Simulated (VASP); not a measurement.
# HfN in VASP: a series of runs, part 2 of 3

VASP 6.6.1. Earlier steps stand in the parts before.

### Step 4. Single point, PBEsol (strain -0.030 along x and y, -0.015 along z)

File INCAR:

```
PREC = Accurate ; ENCUT = 600
EDIFF = 1E-6 ; ISMEAR = 0
SIGMA = 0.15 ; LREAL = False
LASPH = True ; NELM = 120
ALGO = Normal ; ISIF = 2
LWAVE = False ; LCHARG = False
GGA = PS ; NBANDS = 14
GGA_COMPAT = False
```

File KPOINTS:

```
regular mesh
0
Gamma
  18 18 18
```

File POSCAR:

```
HfN
1.0
    0.0000000000      2.1912300000      2.2251150000
    2.1912300000      0.0000000000      2.2251150000
    2.1912300000      2.1912300000      0.0000000000
Hf N
1 1
Direct
    0.0000000000      0.0000000000      0.0000000000
    0.5000000000      0.5000000000      0.5000000000
```

Potentials or basis: VASP PAW PBE potentials, release 64 (Hf_pv, N).

Command:

```bash
$ cat potpaw_PBE.64/Hf_pv/POTCAR potpaw_PBE.64/N/POTCAR > POTCAR
$ mpirun -np 1 vasp_std > vasp.out
```

OUTCAR:

```text
PREC = Accurate
   ENCUT = 600
   EDIFF = 1E-6
   ISMEAR = 0
   LREAL = False
   LASPH = True
   NELM = 120
   ISIF = 2
   GGA = PS

 ion  position               nearest neighbor table
   1  0.000  0.000  0.000-   2 2.19   2 2.19   2 2.19   2 2.19   2 2.23   2 2.23
   2  0.500  0.500  0.500-   1 2.19   1 2.19   1 2.19   1 2.19   1 2.23   1 2.23

  LATTYP: Found a body centered tetragonal cell.
 ALAT       =     3.0988671843
 C/A-ratio  =     1.4360828443

  Lattice vectors:

 A1 = (  -2.1912300000,   0.0000000000,   2.2251150000)
 A2 = (   2.1912300000,   0.0000000000,   2.2251150000)
 A3 = (   0.0000000000,   2.1912300000,  -2.2251150000)

Analysis of symmetry for initial positions (statically):
=====================================================================
 Subroutine PRICEL returns:
 Original cell was already a primitive cell.

 Routine SETGRP: Setting up the symmetry group for a
 body centered tetragonal supercell.

 Subroutine GETGRP returns: Found 16 space group operations
 (whereof 16 operations were pure point group operations)
 out of a pool of 16 trial point group operations.

The static configuration has the point symmetry D_4h.

Analysis of symmetry for dynamics (positions and initial velocities):
=====================================================================
 Subroutine PRICEL returns:
 Original cell was already a primitive cell.

 Routine SETGRP: Setting up the symmetry group for a
 body centered tetragonal supercell.

 Subroutine GETGRP returns: Found 16 space group operations
 (whereof 16 operations were pure point group operations)
 out of a pool of 16 trial point group operations.

The dynamic configuration has the point symmetry D_4h.

 Subroutine INISYM returns: Found 16 space group operations
 (whereof 16 operations are pure point group operations),
 and found     1 'primitive' translations

----------------------------------------------------------------------------------------

                                     Primitive cell

  volume of cell :      21.3677

[... 121 lines left out ...]
  energy-cutoff  :      600.00
  volume of cell :       21.37
 maximum number of plane-waves:       729
 NGX is ok and might be reduce to    28

 number of electron      14.9999999 magnetization

 Free energy of the ion-electron system (eV)
  ---------------------------------------------------
  ext. energy  EPLUGINS =         0.00000000
  ---------------------------------------------------
  free energy    TOTEN  =       -22.91829952 eV

  energy without entropy =      -22.91175882  energy(sigma->0) =      -22.91502917

 E-fermi :   8.8772     XC(G=0): -13.2957

 val. band max:        8.8767067896   @ k =  -0.2222   0.3889   0.2222
 cond. band min:       8.8823111724   @ k =  -0.4444   0.1667   0.3333
 fundamental gap:      0.0056043828
 Fermi energy:         8.8772283853

 k-point     1 :       0.0000    0.0000    0.0000
  band No.  band energies     occupation
      1     -21.8738      2.00000
      2     -21.8627      2.00000
      3     -21.8627      2.00000
      4      -9.0024      2.00000
      5       5.7569      2.00000
      6       5.8537      2.00000
      7       5.8537      2.00000
      8       8.3419      2.00000
      9       8.5316      1.99888
     10       8.5316      1.99888
     11      10.7563      0.00000
     12      11.1444      0.00000
     13      11.6078      0.00000
     14      18.6145      0.00000
[... 377 lines left out ...]
      1     -22.5205      2.00000
      2     -21.9722      2.00000
      3     -21.8909      2.00000
      4      -7.5625      2.00000
      5       2.2599      2.00000
      6       3.4849      2.00000
      7       3.8472      2.00000
      8       9.3802      0.00000
      9       9.9437      0.00000
     10      10.8510      0.00000
     11      13.0869      0.00000
     12      14.9933      0.00000
     13      15.4024      0.00000
     14      21.4997      0.00000

 [... further k-points ...]

------------------------ aborting loop because EDIFF is reached ----------------------------------------

  FORCE on cell =-STRESS in cart. coord.  units (eV):
  Direction    XX          YY          ZZ          XY          YZ          ZX
  --------------------------------------------------------------------------------------
  -------------------------------------------------------------------------------------
  Total        3.0039845      3.0039845      1.6378230      0.0000000      0.0000000      0.0000000
  in kB      225.2422662    225.2422662    122.8058780      0.0000000      0.0000000      0.0000000
  external PRESSURE =     191.0968035 kB  Pullay stress =       0.0000000 kB

 VOLUME and BASIS-vectors are now :
 -----------------------------------------------------------------------------
  energy-cutoff  :      600.00
  volume of cell :       21.37
      direct lattice vectors                 reciprocal lattice vectors
     0.000000000  2.191230000  2.225115000    -0.228182345  0.228182345  0.224707487
     2.191230000  0.000000000  2.225115000     0.228182345 -0.228182345  0.224707487
     2.191230000  2.191230000  0.000000000     0.228182345  0.228182345 -0.224707487

 POSITION                                       TOTAL-FORCE (eV/Angst)
 -----------------------------------------------------------------------------------
      0.00000      0.00000      0.00000        -0.000000      0.000000      0.000000
      2.19123      2.19123      2.22512         0.000000     -0.000000      0.000000
 -----------------------------------------------------------------------------------
    total drift:                                0.000000      0.000000      0.000000

  FREE ENERGIE OF THE ION-ELECTRON SYSTEM (eV)
  ---------------------------------------------------
  free  energy   TOTEN  =       -22.9182995185 eV

  energy  without entropy=      -22.9117588157  energy(sigma->0) =      -22.91502917
```

OSZICAR:

```text
N       E                     dE             d eps       ncg     rms          rms(c)
DAV:   1     0.422650652729E+02    0.42265E+02   -0.85728E+03 13472   0.115E+03
DAV:   2    -0.235382891384E+02   -0.65803E+02   -0.61506E+02 17276   0.263E+02
DAV:   3    -0.256488671967E+02   -0.21106E+01   -0.20989E+01 16180   0.393E+01
DAV:   4    -0.256561151914E+02   -0.72480E-02   -0.72467E-02 15812   0.260E+00
DAV:   5    -0.256561568695E+02   -0.41678E-04   -0.41678E-04 16014   0.174E-01    0.586E+01
DAV:   6    -0.230019238847E+02    0.26542E+01   -0.69621E+00 16302   0.221E+01    0.472E+01
DAV:   7    -0.229420481042E+02    0.59876E-01   -0.46036E-01 17358   0.592E+00    0.269E+01
DAV:   8    -0.229221237515E+02    0.19924E-01   -0.66345E-02 17100   0.228E+00    0.490E+00
DAV:   9    -0.229185308332E+02    0.35929E-02   -0.11577E-02 15432   0.865E-01    0.204E+00
DAV:  10    -0.229183321907E+02    0.19864E-03   -0.11995E-03 18222   0.335E-01    0.433E-01
DAV:  11    -0.229183001926E+02    0.31998E-04   -0.92189E-05 15674   0.996E-02    0.614E-02
DAV:  12    -0.229182995185E+02    0.67410E-06   -0.60190E-06 16980   0.212E-02
   1 F= -.22918300E+02 E0= -.22915029E+02  d E =-.654070E-02
```

stdout:

```text
POSCAR found type information on POSCAR HfN
 POSCAR found :  2 types and       2 ions
 scaLAPACK will be used
 -----------------------------------------------------------------------------
|                                                                             |
|                                                                             |
|     You enforced a specific xc type in the INCAR file but a different       |
|     I HOPE YOU KNOW WHAT YOU ARE DOING!                                     |
|                                                                             |
 -----------------------------------------------------------------------------

 LDA part: xc-table for (Slater+PW92), standard interpolation
 POSCAR, INCAR and KPOINTS ok, starting setup
 FFT: planning ... GRIDC
 FFT: planning ... GRID_SOFT
 FFT: planning ... GRID
 WAVECAR not read
 entering main loop
```

It took 2.5 min on 1 thread of Intel Xeon 8259CL, shared host; peak memory 0.31 GiB.

Results:

| Item | Value |
| --- | --- |
| Free energy | -22.9183 eV |
| Pressure | 19.1 GPa |
| Band gap on the k mesh | zero (an odd number of electrons rules out a gap without spin polarisation) |

Caveat: the cell differs from its parent crystal (strain -0.030 along x and y, -0.015 along z); the stress differs along the axes, from 12 to 23 GPa; the PAW data sets were made with another functional, which shifts forces and pressure a little; spin-orbit coupling is left out, which moves the levels of the heavy elements; an odd number of electrons without spin polarisation forces a metal; a magnetic or distorted state may lie lower.

(Continued in part 3 of 3.)

The gap in the log of VASP goes by the Fermi energy; the results here count the filled bands.